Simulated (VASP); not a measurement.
# Sb: electric field gradients with PBEsol

Crystal: Sb.

```
CELL_PARAMETERS angstrom
3.30162 0.00000 0.00000
-1.65081 2.85929 0.00000
0.00000 0.00000 5.33000
ATOMIC_POSITIONS crystal
Sb 0.33333 0.66667 0.25000
Sb 0.66667 0.33333 0.75000
```

This cell differs from its parent crystal: equal xx and yy strain of -2 %.

| Property | Result |
| --- | --- |
| Program | VASP 6.6.1 |
| Task | electric field gradients |
| Functional | PBEsol |
| Potentials or basis | VASP PAW PBE potentials, release 64 (Sb) |
| Cutoff | 400 eV |
| k mesh | 12 × 12 × 7 |
| Occupations | fermi-dirac, width 0.05 eV |
| Spin | no spin polarisation |
| Dipole correction | no |
| Further INCAR settings | ALGO = Normal; EDIFF = 1e-08; NBANDS = 12 |

```
Pressure                                : 2.8 GPa
Band gap on the k mesh                  : zero (bands 5 and 6 overlap by 7.59 eV)
Largest electric field gradient by atom : Sb +18.7 V/Å²
```

Stress tensor (GPa, compression positive):
```
3.13 0.00 0.00
0.00 3.13 0.00
0.00 0.00 2.12
```

Levels at points of the mesh, in eV from the Fermi level:
```
           k point  band 2  band 3  band 4  band 5  band 6  band 7  band 8  band 9
(0.00, 0.00, 0.00)   -9.24   -6.28    3.74    3.74    5.55    5.55    6.10    7.86
(0.50, 0.00, 0.00)   -8.28   -4.42   -3.18   -2.51   -0.28    0.27    3.96    4.35
```

Electric field gradients, principal values (V/Å²):
```csv
atom,least,middle,greatest (by size)
1 Sb,-9.335,-9.335,18.670
2 Sb,-9.335,-9.335,18.670
```

Run time: 18 s on 1 thread of Intel Xeon 8481C, with other jobs on the host, peak memory 0.17 GiB.

Caveat: the cell differs from its parent crystal (equal xx and yy strain of -2 %); without QUAD_EFG the Cq values of the log hold for a quadrupole moment of 1 mb, not for the nuclei; the PAW data sets were made with another functional, which shifts forces and pressure a little; spin-orbit coupling is left out, which moves the levels of the heavy elements.
